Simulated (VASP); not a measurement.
# PC (Fm-3m) in VASP: single point with PBE

Aim: the single point of PC with PBE.

All numbers are computed with VASP 6.6.1; they aren't measurements. Logs are shortened: lines on timing, memory, paths and dates and some standing lists are left out, and cuts for length are marked.

### 1 The cell of the first run

Symmetry: Fm-3m, No. 225, cubic system. The conventional cell has a = 5.201 Å, b = 5.201 Å, c = 5.201 Å, α = 90.00°, β = 90.00°, γ = 90.00°. P (site symmetry m-3m) has 6 C at 2.60 Å within 3.4 Å. C (site symmetry m-3m) has 6 P at 2.60 Å within 3.4 Å.

The cell was generated, and may not be a known phase.

### 2 Single point, PBE

INCAR

```
SYSTEM = PC
PREC     = Accurate       ! precision mode
ENCUT    = 600            ! plane-wave cutoff, eV
EDIFF    = 1E-6           ! SCF threshold, eV
ISMEAR   = 0              ! smearing method
SIGMA    = 0.1            ! smearing width, eV
LREAL    = .False.        ! projectors in reciprocal space
LASPH    = .True.         ! aspherical terms in the spheres
NELM     = 120            ! most SCF steps
ALGO     = Normal         ! electronic algorithm
ISIF     = 2              ! what is computed and relaxed
LWAVE    = .False.        ! write WAVECAR
LCHARG   = .False.        ! write CHGCAR
GGA      = PE             ! functional
NBANDS   = 12             ! bands
GGA_COMPAT= .False.
```

KPOINTS

```
Automatic mesh
0
Gamma
  6 6 6
  0 0 0
```

POSCAR

```
PC
1.0
    0.0000000000      2.6003212700      2.6003212700
    2.6003212700      0.0000000000      2.6003212700
    2.6003212700      2.6003212700      0.0000000000
P C
1 1
Direct
    0.5000000000      0.5000000000      0.5000000000
    0.0000000000      0.0000000000      0.0000000000
```

Potentials or basis: VASP PAW PBE potentials, release 64 (P, C).

Run with:

```bash
$ cat potpaw_PBE.64/P/POTCAR potpaw_PBE.64/C/POTCAR > POTCAR
$ mpirun -np 1 vasp_std > vasp.out
```

OUTCAR:

```text
SYSTEM = PC
   PREC = Accurate
   ENCUT = 600
   EDIFF = 1E-6
   ISMEAR = 0
   LREAL = .False.
   LASPH = .True.
   NELM = 120
   ISIF = 2
   GGA = PE

 ion  position               nearest neighbor table
   1  0.500  0.500  0.500-
   2  0.000  0.000  0.000-

  LATTYP: Found a face centered cubic cell.
 ALAT       =     5.2006425400

  Lattice vectors:

 A1 = (   0.0000000000,   2.6003212700,   2.6003212700)
 A2 = (   2.6003212700,   0.0000000000,   2.6003212700)
 A3 = (   2.6003212700,   2.6003212700,   0.0000000000)

Analysis of symmetry for initial positions (statically):
=====================================================================
 Subroutine PRICEL returns:
 Original cell was already a primitive cell.

 Routine SETGRP: Setting up the symmetry group for a
 face centered cubic supercell.

 Subroutine GETGRP returns: Found 48 space group operations
 (whereof 48 operations were pure point group operations)
 out of a pool of 48 trial point group operations.

The static configuration has the point symmetry O_h .

Analysis of symmetry for dynamics (positions and initial velocities):
=====================================================================
 Subroutine PRICEL returns:
 Original cell was already a primitive cell.

 Routine SETGRP: Setting up the symmetry group for a
 face centered cubic supercell.

 Subroutine GETGRP returns: Found 48 space group operations
 (whereof 48 operations were pure point group operations)
 out of a pool of 48 trial point group operations.

The dynamic configuration has the point symmetry O_h .

 Subroutine INISYM returns: Found 48 space group operations
 (whereof 48 operations are pure point group operations),
 and found     1 'primitive' translations

----------------------------------------------------------------------------------------

                                     Primitive cell

  volume of cell :      35.1650

  direct lattice vectors                    reciprocal lattice vectors
     0.000000000  2.600321270  2.600321270    -0.192283933  0.192283933  0.192283933
     2.600321270  0.000000000  2.600321270     0.192283933 -0.192283933  0.192283933
     2.600321270  2.600321270  0.000000000     0.192283933  0.192283933 -0.192283933

  length of vectors
     3.677409607  3.677409607  3.677409607     0.333045541  0.333045541  0.333045541

  position of ions in fractional coordinates (direct lattice)
     0.500000000  0.500000000  0.500000000
     0.000000000  0.000000000  0.000000000

  ion indices of the primitive-cell ions
   primitive index   ion index
                 1           1
                 2           2

----------------------------------------------------------------------------------------

 KPOINTS: Automatic mesh

Automatic generation of k-mesh.
 Grid dimensions read from file:
 generate k-points for:    6    6    6

 Generating k-lattice:

  Cartesian coordinates                     Fractional coordinates (reciprocal lattice)
    -0.032047322  0.032047322  0.032047322     0.166666667  0.000000000  0.000000000
     0.032047322 -0.032047322  0.032047322     0.000000000  0.166666667  0.000000000
     0.032047322  0.032047322 -0.032047322     0.000000000  0.000000000  0.166666667

  Length of vectors
     0.055507590  0.055507590  0.055507590

  Shift w.r.t. Gamma in fractional coordinates (k-lattice)
     0.000000000  0.000000000  0.000000000

 Subroutine IBZKPT returns following result:
 ===========================================

 Found     16 irreducible k-points:

 Following reciprocal coordinates:
            Coordinates               Weight
  0.000000  0.000000  0.000000      1.000000
  0.166667  0.000000  0.000000      8.000000
  0.333333  0.000000  0.000000      8.000000
  0.500000  0.000000  0.000000      4.000000
  0.166667  0.166667  0.000000      6.000000
  0.333333  0.166667  0.000000     24.000000
[... 8 lines left out ...]
 -0.333333  0.333333  0.166667     24.000000
 -0.333333  0.500000  0.166667     12.000000
   k-points           NKPTS =     16   k-points in BZ     NKDIM =     16   number of bands    NBANDS=     12
   number of dos      NEDOS =    301   number of ions     NIONS =      2
   total plane-waves  NPLWV =  27000
   dimension x,y,z NGX =    30 NGY =   30 NGZ =   30
   dimension x,y,z NGXF=    60 NGYF=   60 NGZF=   60
   ions per type =               1   1
   NGX,Y,Z   is equivalent  to a cutoff of  13.56, 13.56, 13.56 a.u.
   NGXF,Y,Z  is equivalent  to a cutoff of  27.12, 27.12, 27.12 a.u.
 SYSTEM =  PC
   PREC   = accura    normal or accurate (medium, high low for compatibility)
   ISTART =      0    job   : 0-new  1-cont  2-samecut
   ICHARG =      2    charge: 1-file 2-atom 10-const
   ISPIN  =      1    spin polarized calculation?
   LNONCOLLINEAR =      F non collinear calculations
   LSORBIT =      F    spin-orbit coupling
   LASPH  =      T    aspherical Exc in radial PAW
   ENCUT  =  600.0 eV  44.10 Ry    6.64 a.u.   7.34  7.34  7.34*2*pi/ulx,y,z
   NELM   =    120;   NELMIN=  2; NELMDL= -5     # of ELM steps
   EDIFF  = 0.1E-05   stopping-criterion for ELM
   LREAL  =      F    real-space projection
   EDIFFG = 0.1E-04   stopping-criterion for IOM
   NSW    =      0    number of steps for IOM
   IBRION =     -1    ionic relax: 0-MD 1-quasi-New 2-CG
   NFREE  =      0    steps in history (QN), initial steepest desc. (CG)
   ISIF   =      2    stress and relaxation
   ISYM   =      2    0-nonsym 1-usesym 2-fastsym
   POTIM  = 0.5000    time-step for ionic-motion
   TEBEG  =    0.0;   TEEND  =   0.0 temperature during run
   PSTRESS=    0.0 pullay stress
   NELECT =       9.0000    total number of electrons
   NUPDOWN=      -1.0000    fix difference up-down
   EMIN   =  10.00;   EMAX   =-10.00  energy-range for DOS
   EFERMI =   0.00;   METHOD = LEGACY
   ISMEAR =     0;   SIGMA  =   0.10  broadening in eV -4-tet -1-fermi 0-gaus
   EFERMI_NEDOS =   21; number of points for ismear=-14 and -15
   IALGO  =     38    algorithm
   IMIX   =      4    mixing-type and parameters
     AMIX     =   0.40;   BMIX     =  1.00
     AMIX_MAG =   1.60;   BMIX_MAG =  1.00
  volume/ion in A,a.u.               =      17.58       118.65
  Fermi-wavevector in a.u.,A,eV,Ry     =   1.039406  1.964193 14.699263  1.080365
  Thomas-Fermi vector in A             =   2.173935
   LORBIT       =      0    0 simple, 1 ext, 2 COOP (PROOUT), +10 PAW based schemes
   GGA     = PE    functional components
   LHFCALC =     F    Hartree Fock is set to
   AEXX    =    0.0000 exact exchange contribution
   IVDW    =     0    specifies the selected vdW correction
   LEPSILON=     F    determine dielectric tensor
   LRPA    =     F    only Hartree local field effects (RPA)
 non-spin polarized calculation
 Gauss-broadening in eV      SIGMA  =   0.10
  energy-cutoff  :      600.00
  volume of cell :       35.17
 maximum number of plane-waves:      1211
 NGX is ok and might be reduce to    30
   NGX = 15   NGY = 15   NGZ = 15

 number of electron       8.9999999 magnetization

 Free energy of the ion-electron system (eV)
  ---------------------------------------------------
  ext. energy  EPLUGINS =         0.00000000
  ---------------------------------------------------
  free energy    TOTEN  =        -9.11310689 eV

  energy without entropy =       -9.10404533  energy(sigma->0) =       -9.10857611

 E-fermi :   2.9467     XC(G=0):  -9.6499

 val. band max:        2.9451333983   @ k =   0.1667   0.0000   0.0000
 cond. band min:       3.2823912345   @ k =   0.5000   0.0000   0.0000
 fundamental gap:      0.3372578362
 Fermi energy:         2.9466827469

 k-point     1 :       0.0000    0.0000    0.0000
  band No.  band energies     occupation
      1      -9.5192      2.00000
      2      -1.0132      2.00000
      3       2.4945      2.00000
      4       2.4945      2.00000
      5       2.4945      2.00000
      6       7.0633      0.00000
      7       7.0633      0.00000
      8       7.0633      0.00000
      9      11.8579      0.00000
     10      11.8579      0.00000
     11      11.8579      0.00000
     12      14.3135      0.00000

 k-point     2 :       0.1667    0.0000    0.0000
  band No.  band energies     occupation
      1      -9.1526      2.00000
      2      -2.1020      2.00000
      3       2.5559      2.00000
      4       2.5559      2.00000
      5       2.9451      1.01748
      6       6.2476      0.00000
      7       6.2476      0.00000
      8       6.4250      0.00000
      9      11.7300      0.00000
     10      12.5573      0.00000
     11      12.5573      0.00000
     12      15.5739      0.00000

 k-point     3 :       0.3333    0.0000    0.0000
  band No.  band energies     occupation
      1      -8.0781      2.00000
      2      -4.2248      2.00000
      3       2.8352      1.88500
      4       2.8352      1.88500
      5       3.5437      0.00000
      6       4.8295      0.00000
      7       4.8295      0.00000
      8       5.2895      0.00000
      9      12.3560      0.00000
     10      14.3707      0.00000
     11      14.3707      0.00000
     12      17.4356      0.00000
[... 166 lines left out ...]
 k-point    15 :      -0.3333    0.3333    0.1667
  band No.  band energies     occupation
      1      -5.9597      2.00000
      2      -5.6774      2.00000
      3      -0.1487      2.00000
      4      -0.0818      2.00000
      5       3.9321      0.00000
      6       4.2510      0.00000
      7       7.7523      0.00000
      8       7.9909      0.00000
      9      12.5088      0.00000
     10      12.8146      0.00000
     11      17.3928      0.00000
     12      17.6946      0.00000

 k-point    16 :      -0.3333    0.5000    0.1667
  band No.  band energies     occupation
      1      -6.1451      2.00000
      2      -4.8532      2.00000
      3      -1.3120      2.00000
      4      -0.1971      2.00000
      5       2.4954      2.00000
      6       5.9880      0.00000
      7       8.3085      0.00000
      8       8.7506      0.00000
      9      10.3509      0.00000
     10      14.5123      0.00000
     11      17.1444      0.00000
     12      18.5200      0.00000

------------------------ aborting loop because EDIFF is reached ----------------------------------------

  FORCE on cell =-STRESS in cart. coord.  units (eV):
  Direction    XX          YY          ZZ          XY          YZ          ZX
  --------------------------------------------------------------------------------------
  -------------------------------------------------------------------------------------
  Total       -6.5927195     -6.5927195     -6.5927195      0.0000000      0.0000000      0.0000000
  in kB     -300.3752597   -300.3752597   -300.3752597      0.0000000      0.0000000      0.0000000
  external PRESSURE =    -300.3752597 kB  Pullay stress =       0.0000000 kB

 VOLUME and BASIS-vectors are now :
 -----------------------------------------------------------------------------
  energy-cutoff  :      600.00
  volume of cell :       35.17
      direct lattice vectors                 reciprocal lattice vectors
     0.000000000  2.600321270  2.600321270    -0.192283933  0.192283933  0.192283933
     2.600321270  0.000000000  2.600321270     0.192283933 -0.192283933  0.192283933
     2.600321270  2.600321270  0.000000000     0.192283933  0.192283933 -0.192283933

 POSITION                                       TOTAL-FORCE (eV/Angst)
 -----------------------------------------------------------------------------------
      2.60032      2.60032      2.60032         0.000000      0.000000     -0.000000
      0.00000      0.00000      0.00000         0.000000      0.000000      0.000000
 -----------------------------------------------------------------------------------
    total drift:                               -0.000000      0.000000      0.000000

  FREE ENERGIE OF THE ION-ELECTRON SYSTEM (eV)
  ---------------------------------------------------
  free  energy   TOTEN  =        -9.1131068940 eV

  energy  without entropy=       -9.1040453280  energy(sigma->0) =       -9.10857611
```

It took 8.6 s on 1 thread of Intel Xeon 8481C, shared host; peak memory 0.16 GiB.

What came out:

* Free energy: -9.1131 eV
* Pressure: -30.0 GPa
* Band gap on the k mesh: zero (an odd number of electrons rules out a gap without spin polarisation)

Caveat: the cell stands under tension; an odd number of electrons without spin polarisation forces a metal; a magnetic or distorted state may lie lower.

The gap in the log of VASP goes by the Fermi energy; the results here count the filled bands.